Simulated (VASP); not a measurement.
Set up this calculation in VASP 6.6.1, as the native input.

```yaml
Task: single point
Functional: PBE
Dispersion: D3(BJ)
Potentials_or_basis: VASP PAW PBE potentials, release 64 (Ga_d, N)
Cutoff: 520 eV
k_mesh: 9 × 9 × 1
Occupations: gaussian, width 0.05 eV
Spin: no spin polarisation
Dipole_correction: yes
Further_INCAR_settings: ALGO = Normal; EDIFF = 1e-06; NBANDS = 26; NELMDL = -8
```

The structure of GaN lies in POSCAR:

```
GaN
1.0
    3.2065728721      0.0000000000      0.0000000000
   -1.6032864360      2.7769735663      0.0000000000
    0.0000000000      0.0000000000     17.5000000000
Ga N
2 2
Direct
    0.3333333333      0.6666666667      0.2571428571
    0.3333333333      1.1666666667      0.4914285714
    0.6666666667      0.3333333333      0.2571428571
    0.6666666667      0.8333333333      0.4914285714
```

This cell differs from its parent crystal: layers slid over each other.

The input as run:

INCAR

```
ALGO = Normal
DIPOL = 0.5 0.5 0.374
EDIFF = 1E-6
ENCUT = 520
GGA = PE
GGA_COMPAT = F
IDIPOL = 3
ISIF = 2
ISMEAR = 0
IVDW = 12
LASPH = T
LCHARG = F
LDIPOL = T
LREAL = F
LWAVE = F
NBANDS = 26
NELM = 120
NELMDL = -8
PREC = Accurate
SIGMA = 0.05
```

KPOINTS

```
k-points
0
Gamma
  9 9 1
```

Potentials or basis: VASP PAW PBE potentials, release 64 (Ga_d, N).

The run is started by

```console
$ cat potpaw_PBE.64/Ga_d/POTCAR potpaw_PBE.64/N/POTCAR > POTCAR
$ mpirun -np 1 vasp_std > vasp.out
```

Results of the run:

The largest force is 0.086 eV/Å and the band gap on the k mesh is 1.86 eV (least direct gap 2.18 eV). The dispersion energy per atom is -0.118 eV.

Caveat: the cell differs from its parent crystal (layers slid over each other).

Run time: 4.8 min on 1 thread of Intel Xeon 8259CL, with other jobs on the host, peak memory 0.31 GiB.
